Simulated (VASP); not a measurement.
**TiAl: single point with PBEsol**

The system is TiAl.

```
CELL_PARAMETERS angstrom
3.28521 0.62153 0.62153
0.62153 3.28521 0.62153
0.62153 0.62153 3.28521
ATOMIC_POSITIONS crystal
Ti 0.00000 0.00000 0.00000
Al 0.50000 0.50000 0.50000
```

This cell differs from its parent crystal: ratio of the length along [111] to the lengths across it x 1.7, volume and fractional coordinates fixed.

```yaml
Program: VASP 6.6.1
Task: single point
Functional: PBEsol
Potentials_or_basis: VASP PAW PBE potentials, release 64 (Ti_sv, Al)
Cutoff: 520 eV
k_mesh: 16 × 16 × 16
Occupations: gaussian, width 0.15 eV
Spin: no spin polarisation
Dipole_correction: no
Further_INCAR_settings: ALGO = Fast; EDIFF = 1e-06; NBANDS = 14
```

| Quantity | Value |
| --- | --- |
| Pressure | 9.9 GPa |
| Band gap on the k mesh | zero (an odd number of electrons rules out a gap without spin polarisation) |

Stress tensor (GPa, compression positive):
```
 9.91 -5.61 -5.61
-5.61  9.91 -5.61
-5.61 -5.61  9.91
```

Levels at points of the mesh, in eV from the Fermi level:
```tsv
k point	band 6	band 7	band 8	band 9	band 10	band 11
(0.00, 0.00, 0.00)	-0.23	-0.23	0.83	0.83	1.12	5.69
(0.50, 0.00, 0.00)	-4.33	-0.92	0.09	1.53	1.90	3.14
(0.50, 0.50, 0.00)	-2.41	-1.48	1.26	1.34	2.00	2.54
(0.50, 0.50, 0.50)	-3.25	-1.37	-1.37	2.34	2.34	3.76
```

It took 2.4 min on 1 thread of Intel(R) Xeon(R) 6975P-C (Granite Rapids), on a shared host, peak memory 0.31 GiB.

Caveat: the cell stands under pressure; the PAW data sets were made with another functional, which shifts forces and pressure a little.
